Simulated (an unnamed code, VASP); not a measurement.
**SiNi2: VASP beside the unnamed code**

```
CELL_PARAMETERS angstrom
3.71373 0.00000 0.00000
-1.85686 3.21618 0.00000
0.00000 0.00000 4.72031
ATOMIC_POSITIONS crystal
Si 0.33333 0.66667 0.75000
Si 0.66667 0.33333 0.25000
Ni 0.00000 0.00000 0.00000
Ni 0.00000 0.00000 0.50000
Ni 0.33333 0.66667 0.25000
Ni 0.66667 0.33333 0.75000
```

Change from the starting cell: equal strain along all axes, cell held, atoms relaxed: -4.0 %.

Alike in both runs: task single point; functional PBEsol; k mesh 12 × 12 × 8; occupations gaussian, width 0.1 eV; no spin polarisation.

```csv
,VASP,unnamed code
version,VASP 6.6.1,unnamed code
potentials or method,"VASP PAW PBE potentials, release 64 (Si, Ni_sv_GW)","scalar-relativistic, plane waves, PAW"
plane-wave cutoff (eV),690,420
valence electrons in the cell,80,80
```

```csv
,VASP,unnamed code,unnamed code less VASP
gap on the k mesh at the Fermi level (eV),none,none,-
pressure (GPa),36.5,37.1,+0.61
"traceless stress, the component that is largest in VASP (GPa)",-3.70,-3.65,+0.051
```

VASP's potentials were made for PBE, not for PBEsol. A gap of «none» marks a metal or a gap that the smearing closes. Both programs put the cell under a high pressure, so it lies far from rest at this level.

How long it took:

- unnamed code: 15 s of wall time on 1 thread of an AMD EPYC 7R43 (Zen 3), started by `dft run input.yaml --threads 1 --pin off --max-ram 2560MiB --backend cpu --events-out ev --progress --plain --runs-dir out`.

Each run was timed once on a shared host, so it is rough. A time includes anything else that the run computed. The unnamed code was a development build.
